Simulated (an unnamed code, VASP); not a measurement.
## Sr4Ir: VASP beside the unnamed code

```
CELL_PARAMETERS angstrom
-3.70591 3.70591 3.70591
3.70591 -3.70591 3.70591
3.70591 3.70591 -3.70591
ATOMIC_POSITIONS crystal
Sr 0.50000 0.50000 0.50000
Sr 0.00000 0.00000 0.50000
Sr 0.00000 0.50000 0.00000
Sr 0.50000 0.00000 0.00000
Ir 0.00000 0.00000 0.00000
```

Alike in both runs: functional PBE; k mesh 8 × 8 × 8; occupations gaussian, width 0.1 eV; no spin polarisation.

The unnamed code relaxed the structure, and its values are those at the end. VASP's run is a single point on that final structure, the one shown.

|  | VASP | unnamed code |
| --- | --- | --- |
| version | VASP 6.6.1 | unnamed code |
| potentials or method | VASP PAW PBE potentials, release 64 (Sr_sv, Ir) | scalar-relativistic, plane waves, PAW |
| plane-wave cutoff (eV) | 520 | 420 |
| valence electrons in the cell | 49 | 57 |

```tsv
	VASP	unnamed code	unnamed code less VASP
gap on the k mesh at the Fermi level (eV)	none	none	-
pressure (GPa)	0.0	0.0	-0.08
```

A gap of «none» marks a metal or a gap that the smearing closes. VASP's potentials hold 49 valence electrons a cell and the unnamed code's 57, so a difference there can come from the potentials and not from the codes.

Neither program's run includes spin-orbit coupling.

How long it took:

- unnamed code: 15 s of wall time on 1 thread of an Intel Xeon Platinum 8581C (Emerald Rapids), started by `dft run input.yaml --threads 1 --pin off --max-ram 2560MiB --backend cpu --events-out ev --progress --plain --runs-dir out`.

Each run was timed once on a host shared with other jobs, which can slow it. The unnamed code's time covers its whole relaxation, of 2 steps. The unnamed code was a development build.
